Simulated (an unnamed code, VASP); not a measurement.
# Two plane-wave programs on GeAs5

```
Ge As
1.0
     4.82104    0.00000    0.00000
    -2.41052    4.17514    0.00000
     0.00000    0.00000    9.75239
Ge As
1 5
Direct
  0.00000 0.00000 0.00000
  0.00000 0.00000 0.50000
  0.33333 0.66667 0.00000
  0.66667 0.33333 0.00000
  0.00000 0.00000 0.73607
  0.00000 0.00000 0.26393
```

Alike in both runs: functional PBE; k mesh 6 × 6 × 2; occupations gaussian, width 0.1 eV; no spin polarisation.

The unnamed code relaxed the structure, and its values are those at the end. VASP's run is a single point on that final structure, the one shown.

|  | VASP | unnamed code |
| --- | --- | --- |
| version | VASP 6.6.1 | unnamed code |
| potentials or method | VASP PAW PBE potentials, release 64 (Ge_d, As) | scalar-relativistic, plane waves, PAW |
| plane-wave cutoff (eV) | 520 | 420 |
| valence electrons in the cell | 39 | 89 |

The unnamed code gave:

| Item | Value |
| --- | --- |
| gap on the k mesh at the Fermi level (eV) | none |
| pressure (GPa) | 0.1 |
| rms of the force components (eV/Å) | 0.001 |

Question: Estimate VASP's values.

Answer: gap on the k mesh at the Fermi level (eV): none; pressure (GPa): 0.2; rms of the force components (eV/Å): 0.016.

A gap of «none» marks a metal or a gap that the smearing closes. VASP's potentials hold 39 valence electrons a cell and the unnamed code's 89, so a difference there can come from the potentials and not from the codes.

Cost of the runs:

|  | unnamed code | VASP |
| --- | --- | --- |
| wall time | 101 s | not given |
| run on | 1 thread | 1 core |
| processor | Intel Xeon 6975P-C (Granite Rapids) | virtual AMD Turin |
| launch command | `dft run input.yaml --threads 1 --pin off --max-ram 2560MiB --backend cpu --events-out ev --progress --plain --runs-dir out` | `mpirun -np 1 vasp_std > vasp.out` |

Each time is that of a single run on a host shared with other jobs, which can slow it. The unnamed code's time covers its whole relaxation, of 11 steps. The unnamed code was a development build. These times show the scale of the cost.
